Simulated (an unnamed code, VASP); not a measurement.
## One calculation of GaH, two programs

```
Ga H
1.0
     3.08043    0.00000   -0.28978
     0.00000    3.43781    0.00000
    -0.79521    0.00000    4.55264
Ga H
2 2
Direct
  0.63169 0.75000 0.28935
  0.36831 0.25000 0.71065
  0.23906 0.75000 0.90176
  0.76094 0.25000 0.09824
```

Change from the starting cell: species swapped into the TiPd type (P2_1/m, No. 11).

Alike in both runs: functional PBE; k mesh 5 × 3 × 3; occupations gaussian, width 0.15 eV; no spin polarisation.

The unnamed code relaxed the structure, and its values are those at the end. VASP's run is a single point on that final structure, the one shown.

|  | VASP | unnamed code |
| --- | --- | --- |
| version | VASP 6.6.1 | unnamed code |
| potentials or method | VASP PAW PBE potentials, release 64 (Ga_d, H) | scalar-relativistic, plane waves, PAW |
| plane-wave cutoff (eV) | 520 | 420 |
| valence electrons in the cell | 28 | 28 |

```csv
,VASP,unnamed code,unnamed code less VASP
gap on the k mesh at the Fermi level (eV),none,none,-
pressure (GPa),0.2,0.2,-0.01
rms of the force components (eV/Å),0.008,0.011,+0.0028
```

A gap of «none» marks a metal or a gap that the smearing closes.

The k mesh is coarse, so the values compare programs but aren't converged.

Run times:

|  | unnamed code | VASP |
| --- | --- | --- |
| wall time | 18 s | not given |
| run on | 1 thread | 1 core |
| processor | Arm Neoverse V1 | Intel Xeon 8259CL |
| launch command | `dft run input.yaml --threads 1 --pin off --max-ram 2560MiB --backend cpu --events-out ev --progress --plain --runs-dir out` | `mpirun -np 1 vasp_std > vasp.out` |

Each time is that of a single run on a host shared with other jobs, which can slow it. The unnamed code's time covers its whole relaxation, of 14 steps. The unnamed code was a development build. These times show the scale of the cost.
